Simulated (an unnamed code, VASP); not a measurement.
# One calculation of O, two programs

```
O
1.0
     7.21765    0.00000    0.00000
     0.00000    7.21765    0.00000
     0.00000    0.00000    7.21765
O
16
Cartesian
  2.7632 2.2810 3.2038
  2.3464 2.0247 2.0881
  3.4526 6.5116 0.4710
  4.2235 5.5679 0.4556
  0.5845 4.8506 1.6366
  0.2763 5.3545 0.5712
  7.4771 7.0667 4.1652
  6.3523 6.7195 4.4817
  6.2671 1.1922 1.2272
  5.7894 2.1754 1.7735
  3.2494 5.7528 4.6947
  3.2988 5.9517 3.4908
  4.0499 2.4977 6.0897
  2.8506 2.5276 6.3084
  -0.1766 2.7763 5.6459
  0.1022 3.5948 4.7891
```

Alike in both runs: functional PBE; k mesh 1 × 1 × 1; occupations fermi-dirac, width 0.02 eV; collinear spin.

The unnamed code relaxed the structure, and its values are those at the end. VASP's run is a single point on that final structure, the one shown.

```csv
,VASP,unnamed code
version,VASP 6.6.1,unnamed code
potentials or method,"VASP PAW PBE potentials, release 64 (O_h)","scalar-relativistic, plane waves, PAW"
plane-wave cutoff (eV),1000,420
valence electrons in the cell,96,96
```

|  | VASP | unnamed code | unnamed code less VASP |
| --- | --- | --- | --- |
| rms of the force components (eV/Å) | 0.063 | 0.077 | +0.0140 |
| net moment per atom (μB) | 1.00 | 1.00 | 0.000 |
| size of the moment on the site where the two differ most (μB) | 0.62 | 0.56 | -0.064 |

Site moments also hang on the region over which each program counts them.

How long it took:

|  | unnamed code | VASP |
| --- | --- | --- |
| wall time | 51 s | not given |
| run on | 1 thread | 1 core |
| processor | Arm Neoverse V2 | Intel Xeon Platinum 8259CL (Skylake/Cascade Lake) |
| launch command | `dft run input.yaml --threads 1 --pin off --max-ram 3072MiB --backend cpu --events-out ev --progress --plain --runs-dir out` | `mpirun -np 1 vasp_gam > vasp.out` |

Each time is that of a single run on a shared host, so it is rough. The unnamed code's time covers its whole relaxation, of 14 steps. The unnamed code was a development build. These times show the scale of the cost.
